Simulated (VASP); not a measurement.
# TiSe (Pm-3m) in VASP: further runs, part 3 of 3

VASP 6.6.1. The steps go on from the part before.

### Step 7. Single point, PBE-based screened hybrid with 25 % exact exchange

This run uses another cell than the first one, of 19.71 Å³/atom.

File POSCAR:

```
TiSe
1.0
    3.4034008100      0.0000000000      0.0000000000
    0.0000000000      3.4034008100      0.0000000000
    0.0000000000      0.0000000000      3.4034008100
Ti Se
1 1
Direct
    0.0000000000      0.0000000000      0.0000000000
    0.5000000000      0.5000000000      0.5000000000
```

File INCAR.step1:

```
PREC = Accurate
ENCUT = 520
EDIFF = 1E-5
ISMEAR = -1
SIGMA = 0.05
LREAL = F
LASPH = T
NELM = 80
ALGO = Normal
ISIF = 2
LWAVE = T
NBANDS = 16
GGA = PE
```

File INCAR.step2:

```
PREC = Accurate
ENCUT = 520
EDIFF = 1E-6
ISMEAR = -1
SIGMA = 0.05
LREAL = F
LASPH = T
NELM = 80
ALGO = Normal
ISIF = 2
LWAVE = F
LCHARG = T
GGA = PE
LHFCALC = T
AEXX = 0.25
HFSCREEN = 0.2
PRECFOCK = Normal
LELF = T
LVHAR = T
NBANDS = 16
ISTART = 1
```

File KPOINTS:

```
Automatic mesh
0
Gamma
  4 4 4
```

Potentials or basis: VASP PAW PBE potentials, release 64 (Ti_sv, Se).

Run with:

```bash
> cat potpaw_PBE.64/Ti_sv/POTCAR potpaw_PBE.64/Se/POTCAR > POTCAR
> cp INCAR.step1 INCAR
> mpirun -np 1 vasp_std > vasp.out
> cp INCAR.step2 INCAR
> mpirun -np 1 vasp_std > vasp.out
```

OUTCAR:

```text
PREC = Accurate
   ENCUT = 520
   EDIFF = 1E-6
   ISMEAR = -1
   LREAL = F
   LASPH = T
   NELM = 80
   ISIF = 2
   GGA = PE
   LHFCALC = T
   AEXX = 0.25
   HFSCREEN = 0.2
   PRECFOCK = Normal
   ISTART = 1

 ion  position               nearest neighbor table
   1  0.000  0.000  0.000-
   2  0.500  0.500  0.500-

  LATTYP: Found a simple cubic cell.
 ALAT       =     3.4034008100

  Lattice vectors:

 A1 = (   3.4034008100,   0.0000000000,   0.0000000000)
 A2 = (   0.0000000000,   3.4034008100,   0.0000000000)
 A3 = (   0.0000000000,   0.0000000000,   3.4034008100)

Analysis of symmetry for initial positions (statically):
=====================================================================
 Subroutine PRICEL returns:
 Original cell was already a primitive cell.

 Routine SETGRP: Setting up the symmetry group for a
 simple cubic supercell.

 Subroutine GETGRP returns: Found 48 space group operations
 (whereof 48 operations were pure point group operations)
 out of a pool of 48 trial point group operations.

The static configuration has the point symmetry O_h .

Analysis of symmetry for dynamics (positions and initial velocities):
=====================================================================
 Subroutine PRICEL returns:
 Original cell was already a primitive cell.

 Routine SETGRP: Setting up the symmetry group for a
 simple cubic supercell.

 Subroutine GETGRP returns: Found 48 space group operations
 (whereof 48 operations were pure point group operations)
 out of a pool of 48 trial point group operations.

The dynamic configuration has the point symmetry O_h .
[... 102 lines left out ...]
   IMIX   =      1    mixing-type and parameters
     AMIX     =   0.40;   BMIX     =  1.00
     AMIX_MAG =   1.60;   BMIX_MAG =  1.00
  volume/ion in A,a.u.               =      19.71       133.02
  Fermi-wavevector in a.u.,A,eV,Ry     =   1.260625  2.382236 21.622042  1.589175
  Thomas-Fermi vector in A             =   2.394125
   LORBIT       =      0    0 simple, 1 ext, 2 COOP (PROOUT), +10 PAW based schemes
   GGA     = PE    functional components
   LHFCALC =     T    Hartree Fock is set to
   PRECFOCK=normal    Normal, Fast or Accurate (Low or Medium for compatibility)
   ENCUT4O =  -1.0   cutoff for four orbital integrals eV
   NKREDX  =     1    reduce k-point grid by
   NKREDY  =     1    reduce k-point grid by
   NKREDZ  =     1    reduce k-point grid by
   AEXX    =    0.2500 exact exchange contribution
   HFSCREEN=    0.2000 screening length (either q_TF or 0.3 A-1)
   HFSCREENC=   0.2000 screening length for correlation (either q_TF or 0.3 A-1)
   ENCUTFOCK=  -1.0 apply spherical cutoff to Coloumb kernel
   IVDW    =     0    specifies the selected vdW correction
   LEPSILON=     F    determine dielectric tensor
   LRPA    =     F    only Hartree local field effects (RPA)
 non-spin polarized calculation
  energy-cutoff  :      520.00
  volume of cell :       39.42
 maximum number of plane-waves:      1074
 NGX is ok and might be reduce to    28
  NGX = 20; NGY = 20; NGZ = 20

 number of electron      18.0000010 magnetization

 Free energy of the ion-electron system (eV)
  ---------------------------------------------------
  ext. energy  EPLUGINS =         0.00000000
  ---------------------------------------------------
  free energy    TOTEN  =       -15.30892124 eV

  energy without entropy =      -15.28838775  energy(sigma->0) =      -15.29865450

 E-fermi :   7.0727     XC(G=0):  -8.8670

 val. band max:        6.6178406108   @ k =   0.5000   0.2500   0.2500
 cond. band min:       7.0809408193   @ k =   0.2500   0.2500   0.2500
 fundamental gap:      0.4631002085
 Fermi energy:         7.0726666291

 k-point     1 :       0.0000    0.0000    0.0000
  band No.  band energies     occupation
      1     -55.5494      2.00000
      2     -30.1229      2.00000
      3     -30.1229      2.00000
      4     -30.1229      2.00000
      5      -9.3259      2.00000
      6       5.0330      2.00000
[... 167 lines left out ...]
      3     -30.2016      2.00000
      4     -30.2016      2.00000
      5      -6.4915      2.00000
      6       1.1978      2.00000
[... 8 lines left out ...]
     15      10.9316      0.00000
     16      10.9317      0.00000

------------------------ aborting loop because EDIFF is reached ----------------------------------------

  FORCE on cell =-STRESS in cart. coord.  units (eV):
  Direction    XX          YY          ZZ          XY          YZ          ZX
  --------------------------------------------------------------------------------------
  -------------------------------------------------------------------------------------
  Total       -4.0287115     -4.0287115     -4.0287115     -0.0000000     -0.0000000     -0.0000000
  in kB     -163.7334656   -163.7334656   -163.7334656     -0.0000000     -0.0000000     -0.0000000
  external PRESSURE =    -163.7334656 kB  Pullay stress =       0.0000000 kB

 VOLUME and BASIS-vectors are now :
 -----------------------------------------------------------------------------
  energy-cutoff  :      520.00
  volume of cell :       39.42
      direct lattice vectors                 reciprocal lattice vectors
     3.403400810  0.000000000  0.000000000     0.293823753  0.000000000  0.000000000
     0.000000000  3.403400810  0.000000000     0.000000000  0.293823753  0.000000000
     0.000000000  0.000000000  3.403400810     0.000000000  0.000000000  0.293823753

 POSITION                                       TOTAL-FORCE (eV/Angst)
 -----------------------------------------------------------------------------------
      0.00000      0.00000      0.00000         0.000000      0.000000      0.000000
      1.70170      1.70170      1.70170         0.000000      0.000000      0.000000
 -----------------------------------------------------------------------------------
    total drift:                                0.000004      0.000004      0.000004

  FREE ENERGIE OF THE ION-ELECTRON SYSTEM (eV)
  ---------------------------------------------------
  free  energy   TOTEN  =       -15.3089212444 eV

  energy  without entropy=      -15.2883877506  energy(sigma->0) =      -15.29865450
```

OUTCAR.step1:

```text
PREC = Accurate
   ENCUT = 520
   EDIFF = 1E-5
   ISMEAR = -1
   LREAL = F
[... 395 lines left out ...]
      0.00000      0.00000      0.00000         0.000000      0.000000      0.000000
      1.70170      1.70170      1.70170         0.000000      0.000000      0.000000
 -----------------------------------------------------------------------------------
    total drift:                               -0.000000      0.000000     -0.000000

  FREE ENERGIE OF THE ION-ELECTRON SYSTEM (eV)
  ---------------------------------------------------
  free  energy   TOTEN  =       -12.5600876973 eV

  energy  without entropy=      -12.5281992330  energy(sigma->0) =      -12.54414347
```

OSZICAR.step1:

```text
N       E                     dE             d eps       ncg     rms          rms(c)
DAV:   1     0.142566004842E+03    0.14257E+03   -0.92892E+03   320   0.118E+03
DAV:   2    -0.447964050374E+01   -0.14705E+03   -0.14157E+03   352   0.318E+02
DAV:   3    -0.141036243260E+02   -0.96240E+01   -0.95001E+01   464   0.783E+01
DAV:   4    -0.143777906486E+02   -0.27417E+00   -0.27274E+00   376   0.119E+01
DAV:   5    -0.143830376895E+02   -0.52470E-02   -0.52460E-02   456   0.155E+00    0.845E+00
DAV:   6    -0.127889110345E+02    0.15941E+01   -0.10260E+01   368   0.277E+01    0.390E+00
DAV:   7    -0.125969537740E+02    0.19196E+00   -0.11387E+00   360   0.116E+01    0.194E+00
DAV:   8    -0.125856976614E+02    0.11256E-01   -0.37021E-01   384   0.511E+00    0.111E+00
DAV:   9    -0.125600324977E+02    0.25665E-01   -0.92390E-02   368   0.327E+00    0.174E-01
DAV:  10    -0.125602562927E+02   -0.22380E-03   -0.22452E-03   392   0.380E-01    0.127E-01
DAV:  11    -0.125602798767E+02   -0.23584E-04   -0.20962E-03   440   0.415E-01    0.910E-02
DAV:  12    -0.125600879764E+02    0.19190E-03   -0.47113E-04   400   0.225E-01    0.171E-02
DAV:  13    -0.125600876973E+02    0.27905E-06   -0.10233E-05   272   0.272E-02
   1 F= -.12560088E+02 E0= -.12544143E+02  d E =-.318885E-01
```

Run time: 8.2 min. Hardware: 1 thread of Intel Xeon Platinum 8375C at 2.90GHz (Ice Lake), shared host; peak memory 0.26 GiB.

What came out:

```yaml
Free_energy: -15.3089 eV
Pressure: -16.4 GPa
Band_gap_on_the_k_mesh: zero (bands 9 and 10 overlap by 3.61 eV)
```

Caveat: the k points lie up to 0.46 Å⁻¹ apart, too coarse for converged energies and pressures of a metal; the PAW data sets were made with another functional, which shifts forces and pressure a little.

### Step 8. Overview

```csv
level,cell,share of exact exchange,screening parameter,gap on the mesh (eV),pressure (GPa)
PBE-based screened hybrid with 25 % exact exchange,"a = 3.188 Å, 2 atoms",0.25,0.3 1/Å,none,-0.1
PBE-based screened hybrid with 5 % exact exchange,"a = 3.403 Å, 2 atoms",0.05,0.2 1/Å,none,-14.1
PBE-based screened hybrid with 10 % exact exchange,"a = 3.403 Å, 2 atoms",0.1,0.2 1/Å,none,-14.7
PBE-based screened hybrid with 15 % exact exchange,"a = 3.403 Å, 2 atoms",0.15,0.2 1/Å,none,-15.3
PBE-based screened hybrid with 20 % exact exchange,"a = 3.403 Å, 2 atoms",0.2,0.2 1/Å,none,-15.8
PBE-based screened hybrid with 25 % exact exchange,"a = 3.403 Å, 2 atoms",0.25,0.2 1/Å,none,-16.4
```

Alike in all rows: task single point; potentials or basis VASP PAW PBE potentials, release 64 (Ti_sv, Se); no spin polarisation; k mesh 4 × 4 × 4; cutoff (eV) 520; smearing fermi-dirac 0.05 eV.

Caveats: all runs use coarse meshes; the PAW data sets were made with another functional, which shifts forces and pressure a little.

Absolute energies hang on the potentials; compare differences alone.

The gap in the log of VASP goes by the Fermi energy; the results here count the filled bands.